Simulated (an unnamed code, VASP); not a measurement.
KBr: VASP beside the unnamed code

```xyz
2
Lattice="0.0000 3.3275 3.3275 3.3275 0.0000 3.3275 3.3275 3.3275 0.0000" Properties=species:S:1:pos:R:3 pbc="T T T"
K     0.0000    0.0000    0.0000
Br    3.3275    3.3275    3.3275
```

Alike in both runs: task single point; functional HSE06; k mesh 4 × 4 × 4; occupations fermi-dirac, width 0.05 eV; no spin polarisation.

```csv
,VASP,unnamed code
version,VASP 6.6.1,unnamed-code development build
potentials or method,"VASP PAW PBE potentials, release 64 (K_sv, Br), cutoff 520 eV","plane waves, PAW datasets (generated soft set 1)"
valence electrons in the cell,16,16
```

```csv
,VASP,unnamed code,unnamed code less VASP
gap on the k mesh at the Fermi level (eV),5.53,5.53,0.000
```

With one functional, cell and mesh, what is left measures potentials, basis and numerics. The unnamed code's warnings: stress exchange threshold loose, stress scf threshold loose.

The command was `mpirun -np 1 vasp_std > vasp.out`.
